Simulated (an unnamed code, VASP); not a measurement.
## MoS2: VASP beside the unnamed code

INCAR

```
SYSTEM = MoS2
PREC     = Accurate       ! precision mode
ENCUT    = 520            ! plane-wave cutoff, eV
EDIFF    = 1E-6           ! SCF threshold, eV
ISMEAR   = -1             ! smearing method
SIGMA    = 0.1            ! smearing width, eV
LREAL    = .FALSE.        ! projectors in reciprocal space
LASPH    = .TRUE.         ! aspherical terms in the spheres
NELM     = 150            ! most SCF steps
ALGO     = Normal         ! electronic algorithm
ISIF     = 2              ! what is computed and relaxed
LWAVE    = .FALSE.        ! write WAVECAR
LCHARG   = .FALSE.        ! write CHGCAR
LMAXMIX  = 4              ! l up to which the mixer works
LDAU     = .TRUE.         ! DFT+U
LDAUTYPE = 2            
LDAUL    = 2 -1           ! shell
LDAUU    = 2.9 0          ! U, eV
LDAUJ    = 0 0          
LDAUPRINT= 1            
GGA      = PE             ! functional
NBANDS   = 35             ! bands
```

The input KPOINTS:

```
regular mesh
0
G
  7 4 6
  0 0 0
```

POSCAR

```
MoS2
1.0
   -1.5799999400     -0.9122133900     -6.1100000000
    1.5799999400      0.9122133900    -12.2200000000
    1.5799999400     -2.7366401700      0.0000000000
Mo S
2 4
Direct
    0.0000000000      0.0000000000      0.0000000000
    0.0000000000      0.5000000000      0.5000000000
    0.7500000000      0.7500000000      0.0000000000
    0.7500000000      0.2500000000      0.5000000000
    0.5830000000      0.5830000000      0.0000000000
    0.5830000000      0.0830000000      0.5000000000
```

Input for the unnamed code:

```yaml
crystal:
  lattice:
    - [-1.57999994, -0.91221339, -6.11]
    - [1.57999994, 0.91221339, -12.22]
    - [1.57999994, -2.73664017, 0.0]
  atoms:
    - { symbol: Mo, position: [0.0, 0.0, 0.0] }
    - { symbol: Mo, position: [0.0, 0.5, 0.5] }
    - { symbol: S, position: [0.75, 0.75, 0.0] }
    - { symbol: S, position: [0.75, 0.25, 0.5] }
    - { symbol: S, position: [0.583, 0.583, 0.0] }
    - { symbol: S, position: [0.583, 0.083, 0.5] }
hamiltonian:
  xc: pbe
  pseudopotentials: { kind: paw }
  hubbard: { sites: [{ species: Mo, l: d, u_eff: 2.9 }] }
basis:
  ecutwfc: 420
kpoints:
  mp_grid: { grid: [7, 4, 6] }
scf:
  occupations: { method: fermi_dirac, width: 0.1 }
  lower_state_search: "off"
output:
  forces: true
  stress: true
```

Alike in both runs: task single point; functional PBE; k mesh 7 × 4 × 6; occupations fermi-dirac, width 0.1 eV; no spin polarisation; Hubbard terms Mo d U = 2.9 eV.

|  | VASP | unnamed code |
| --- | --- | --- |
| version | VASP 6.6.1 | unnamed code |
| potentials or method | VASP PAW PBE potentials, release 64 (Mo_sv, S) | PAW, plane waves, scalar-relativistic |
| plane-wave cutoff (eV) | 520 | 420 |
| valence electrons in the cell | 52 | 52 |

The unnamed code gave:

| Item | Value |
| --- | --- |
| pressure (GPa) | 6.5 |
| traceless stress, the component that is largest in VASP (GPa) | 2.38 |
| rms of the force components (eV/Å) | 0.316 |

**Question.** Estimate VASP's values.

**Answer.** Pressure (GPa): 8.1; traceless stress, the component that is largest in VASP (GPa): 2.51; rms of the force components (eV/Å): 0.406.

The programs project onto different local orbitals, so the same U acts differently, and such runs can settle in different states. Atom by atom the forces differ by 0.090 eV/Å (rms over components).
